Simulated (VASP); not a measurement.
Wanted: the native input for a VASP 6.6.1 run.

* Task: relaxation of cell and atoms
* Functional: PBE
* Potentials or basis: VASP PAW PBE potentials, release 64 (Ho_3, O), 4f in core
* Cutoff: 600 eV
* k mesh: 12 × 12 × 10
* Occupations: gaussian, width 0.1 eV
* Spin: no spin polarisation
* Dipole correction: no
* Further INCAR settings: ALGO = Normal; EDIFF = 1e-07; IBRION = 2; EDIFFG = -0.01; NSW = 100; ISIF = 3

The structure of HoO3 lies in POSCAR:

```
HoO3
1.0
    3.7398425241      0.0000000000      0.0000000000
   -1.8699212620      3.2387986320      0.0000000000
    0.0000000000      0.0000000000      4.4985867262
Ho O
1 3
Direct
    0.0000000000      0.0000000000      0.5000000000
    0.3333333333      0.6666666667      0.6825041984
    0.6666666667      0.3333333333      0.3174958016
    0.0000000000      0.0000000000      0.0000000000
```

The cell was generated, and may not be a known phase.

One way to write it, as run:

INCAR

```
SYSTEM = HoO3
ALGO = Normal ; EDIFF = 1E-7
EDIFFG = -0.01 ; ENCUT = 600
GGA = PE ; GGA_COMPAT = .FALSE.
IBRION = 2 ; ISIF = 3
ISMEAR = 0 ; LASPH = .TRUE.
LCHARG = .FALSE. ; LMAXMIX = 6
LREAL = .FALSE. ; LWAVE = .FALSE.
NELM = 200 ; NELMIN = 4
NSW = 100 ; PREC = Accurate
SIGMA = 0.1
```

KPOINTS

```
k-points
0
G
  12 12 10
  0 0 0
```

Potentials or basis: VASP PAW PBE potentials, release 64 (Ho_3, O), 4f in core.

Run with:

```bash
$ cat potpaw_PBE.64/Ho_3/POTCAR potpaw_PBE.64/O/POTCAR > POTCAR
$ mpirun -np 1 vasp_std > vasp.out
```

It gave:

```
Relaxed volume                        : 13.71 Å³/atom
Relaxed cell                          : a = 3.746 Å, b = 3.746 Å, c = 4.513 Å, α = 90.00°, β = 90.00°, γ = 120.00°
Space group after relaxing (to 0.1 Å) : P-3m1 (No. 164)
Energy gained by relaxing             : 0.3 meV/atom
Ionic steps                           : 3
Pressure after relaxing               : 0.0 GPa
Band gap on the k mesh                : zero (an odd number of electrons rules out a gap without spin polarisation)
```

Caveat: spin-orbit coupling is left out, which moves the levels of the heavy elements; the 4f electrons are frozen in the core, so they carry no moment and show no levels; an odd number of electrons without spin polarisation forces a metal; a magnetic or distorted state may lie lower; the run has no spin polarisation.

Wall time 3.4 min on 1 thread of Intel(R) Xeon(R) 6975P-C (Granite Rapids) (shared host), peak memory 0.32 GiB.
